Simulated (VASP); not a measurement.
A run of VASP 6.6.1:

Contents of INCAR:

```
SYSTEM = MoP
ALGO = Normal
DIPOL = 0.5 0.5 0.500
EDIFF = 1E-6
ENCUT = 400
GGA = PE
GGA_COMPAT = .False.
IDIPOL = 3
ISIF = 2
ISMEAR = 1
LASPH = .True.
LCHARG = .False.
LDIPOL = .True.
LREAL = .False.
LWAVE = .False.
NBANDS = 58
NELM = 120
NELMDL = -8
PREC = Accurate
SIGMA = 0.1
```

KPOINTS

```
k-points
0
Gamma
  12 8 1
  0 0 0
```

Contents of POSCAR:

```
MoP
1.0
    3.1922958586      0.0000000000      0.0000000000
    0.0000000000      5.6164302697      0.0000000000
    0.0000000000      0.0000000000     28.7704070389
Mo P
5 5
Direct
    0.0000000000     -0.0254632893      0.3960427092
    0.0000000000      0.5129692528      0.4445914540
    0.0000000000      0.0129182695      0.5000000051
    0.0000000000      0.5129691715      0.5554085461
    0.0000000000     -0.0254634333      0.6039573108
    0.5000000000      0.6540923780      0.3823373088
    0.5000000000      0.1789311193      0.4430533178
    0.5000000000      0.6793582991      0.5000000051
    0.5000000000      0.1789310010      0.5569467032
    0.5000000000      0.6540922313      0.6176626912
```

Potentials or basis: VASP PAW PBE potentials, release 64 (Mo_sv, P).

Launch:

```console
$ cat potpaw_PBE.64/Mo_sv/POTCAR potpaw_PBE.64/P/POTCAR > POTCAR
$ mpirun -np 1 vasp_std > vasp.out
```

Hardware: 1 thread of Intel Xeon 6975P-C (shared host).

**Question.** Estimate the wall time of this run.

**Answer.** Run time: 25 min on 1 thread of Intel Xeon 6975P-C, on a shared host, peak memory 0.78 GiB. Counts: scf iterations 30, k points 35.
